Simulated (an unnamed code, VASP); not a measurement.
Al4As3N: VASP beside the unnamed code

```
N Al As
1.0
     5.32912    0.00000    0.00000
     0.00000    5.32912    0.00000
     0.00000    0.00000    5.32912
N Al As
1 4 3
Direct
  0.00000 0.00000 0.00000
  0.78193 0.78193 0.78193
  0.21807 0.21807 0.78193
  0.21807 0.78193 0.21807
  0.78193 0.21807 0.21807
  0.50000 0.50000 0.00000
  0.50000 0.00000 0.50000
  0.00000 0.50000 0.50000
```

Alike in both runs: task single point; functional PBE; k mesh 6 × 6 × 6; occupations fermi-dirac, width 0.02 eV; non-collinear spin, spin-orbit coupling.

|  | VASP | unnamed code |
| --- | --- | --- |
| version | VASP 6.6.1 | unnamed code |
| potentials or method | VASP PAW PBE potentials, release 64 (N, Al, As) | plane waves, PAW |
| plane-wave cutoff (eV) | 520 | 420 |
| valence electrons in the cell | 32 | 62 |

The unnamed code gave:

- pressure (GPa): 2.3
- rms of the force components (eV/Å): 0.052

Task: What did VASP give for the same quantities?

Result: Pressure (GPa): 2.4; rms of the force components (eV/Å): 0.064.

VASP's potentials hold 32 valence electrons a cell and the unnamed code's 62, so a difference there can come from the potentials and not from the codes.

Cost of the runs:

|  | VASP | unnamed code |
| --- | --- | --- |
| wall time | not given | 5.9 s |
| run on | 1 core | 2 threads |
| processor | Intel Xeon 6975P-C (Granite Rapids) | AMD EPYC 7R13 (Zen 3) |
| GPUs | none | 1 NVIDIA H100 GPU |
| launch command | `mpirun -np 1 vasp_ncl > vasp.out` | not recorded |

Each time is that of a single run on a shared host, so it is rough. A time includes anything else that the run computed. The unnamed code was a development build. These times show the scale of the cost.
